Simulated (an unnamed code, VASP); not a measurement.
# Te2Mo in VASP and in the unnamed code

File INCAR:

```
PREC = Accurate
ENCUT = 520
EDIFF = 1E-6
ISMEAR = 0
SIGMA = 0.05
LREAL = F
LASPH = T
NELM = 100
ALGO = Normal
ISIF = 2
LWAVE = F
LCHARG = T
GGA = PE
LELF = T
LVHAR = T
NBANDS = 35
```

File KPOINTS:

```
regular mesh
0
Gamma
  9 9 2
```

Contents of POSCAR:

```
Te2Mo
1.0
   -1.7785332447     -3.0805099428      0.0000000000
    1.7785332447     -3.0805099428      0.0000000000
    0.0000000000     -5.1339778706     15.2047171722
Te Mo
4 2
Direct
    0.5574257507      0.5574257507      0.1310943429
   -0.1925575826     -0.1925575826      0.6310943429
    0.3592575826      0.3592575826      0.3689056571
   -0.3907257507     -0.3907257507      0.8689056571
    0.0416916667      0.0416916667      0.7500000000
    0.1250083333      0.1250083333      0.2500000000
```

Input for the unnamed code:

```yaml
crystal:
  lattice:
    - [-1.7785332447, -3.0805099428, 0.0]
    - [1.7785332447, -3.0805099428, 0.0]
    - [0.0, -5.1339778706, 15.2047171722]
  atoms:
    - { symbol: Te, position: [0.5574257507, 0.5574257507, 0.1310943429] }
    - { symbol: Te, position: [-0.1925575826, -0.1925575826, 0.6310943429] }
    - { symbol: Te, position: [0.3592575826, 0.3592575826, 0.3689056571] }
    - { symbol: Te, position: [-0.3907257507, -0.3907257507, 0.8689056571] }
    - { symbol: Mo, position: [0.0416916667, 0.0416916667, 0.75] }
    - { symbol: Mo, position: [0.1250083333, 0.1250083333, 0.25] }
basis:
  ecutwfc: 420
kpoints:
  mp_grid: { grid: [9, 9, 2] }
hamiltonian:
  xc: pbe
scf:
  occupations: { method: gaussian, width: 0.05 }
output:
  forces: true
  stress: true
  eigenvalues: true
  write_density: true
  write_potential: true
  elf: true
  volumetric_format: npy
```

Alike in both runs: task single point; functional PBE; k mesh 9 × 9 × 2; occupations gaussian, width 0.05 eV; no spin polarisation.

```csv
,VASP,unnamed code
version,VASP 6.6.1,unnamed code
potentials or method,"VASP PAW PBE potentials, release 64 (Te, Mo_sv)","scalar-relativistic, plane waves, PAW"
plane-wave cutoff (eV),520,420
valence electrons in the cell,52,92
```

|  | VASP | unnamed code | unnamed code less VASP |
| --- | --- | --- | --- |
| gap on the k mesh at the Fermi level (eV) | 1.03 | 1.03 | +0.001 |
| least direct gap on the mesh (eV) | 1.03 | 1.03 | +0.001 |
| pressure (GPa) | 0.1 | 0.1 | -0.01 |
| traceless stress, the component that is largest in VASP (GPa) | 0.27 | 0.21 | -0.055 |
| rms of the force components (eV/Å) | 0.019 | 0.022 | +0.0032 |

Atom by atom the forces differ by 0.006 eV/Å (rms over components). VASP's potentials hold 52 valence electrons a cell and the unnamed code's 92, so a difference there can come from the potentials and not from the codes.

Neither program's run includes spin-orbit coupling.

How long it took:

|  | VASP | unnamed code |
| --- | --- | --- |
| wall time | not given | 18 s |
| run on | 1 core | 2 threads |
| processor | Intel Xeon 6975P-C (Granite Rapids) | Arm Neoverse V2 |
| launch command | `mpirun -np 1 vasp_std > vasp.out` | `dft run input.yaml --threads 2 --pin off --max-ram 5120MiB --backend cpu --events-out ev --progress --plain --runs-dir out` |

Each time is that of a single run on a shared host, so it is rough. A time includes anything else that the run computed. The unnamed code was a development build. These times show the scale of the cost.
